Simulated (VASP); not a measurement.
Wanted: the native input for a VASP 6.6.1 run.

```yaml
Task: single point
Functional: PBE
Potentials_or_basis: VASP PAW PBE potentials, release 64 (Ga_d, P)
Cutoff: 520 eV
k_mesh: 10 × 10 × 4
Occupations: fermi-dirac, width 0.1 eV
Spin: no spin polarisation
Dipole_correction: no
Further_INCAR_settings: ALGO = Normal; EDIFF = 1e-06; NBANDS = 46
```

The structure of GaP lies in POSCAR:

```
GaP
1.0
    2.4619919673     -2.3670782684      0.0216864667
    2.4619919673      2.3670782684      0.0216864667
   -2.0107248373      0.0000000000      9.2655195577
Ga P
4 4
Direct
    0.0484365887      0.0484365887      0.3668441909
    0.9515634113      0.9515634113      0.6331558091
    0.2533096901      0.2533096901      0.1191731471
    0.7466903099      0.7466903099      0.8808268529
    0.5559849781      0.5559849781      0.3925652852
    0.4440150219      0.4440150219      0.6074347148
    0.7531348498      0.7531348498      0.1352981848
    0.2468651502      0.2468651502      0.8647018152
```

These files were run (other wordings do the same):

INCAR

```
SYSTEM = GaP
PREC = Accurate
ENCUT = 520
EDIFF = 1E-6
ISMEAR = -1
SIGMA = 0.1
LREAL = .False.
LASPH = .True.
NELM = 100
ALGO = Normal
ISIF = 2
LWAVE = .False.
LCHARG = .True.
GGA = PE
LELF = .True.
LVHAR = .True.
NBANDS = 46
```

KPOINTS

```
Automatic mesh
0
Gamma
  10 10 4
  0 0 0
```

Potentials or basis: VASP PAW PBE potentials, release 64 (Ga_d, P).

Command:

```console
$ cat potpaw_PBE.64/Ga_d/POTCAR potpaw_PBE.64/P/POTCAR > POTCAR
$ mpirun -np 1 vasp_std > vasp.out
```

Results of the run:

```yaml
Pressure: 30.7 GPa
Largest_force: 0.035 eV/Å
Band_gap_on_the_k_mesh: zero (band 36 reaches 11.67 eV, above the bottom of band 37 at 6.98 eV)
```

Wall time 7.6 min on 1 thread of AMD EPYC 9R45 96-Core Processor (Zen 5), on a shared host, peak memory 0.49 GiB.
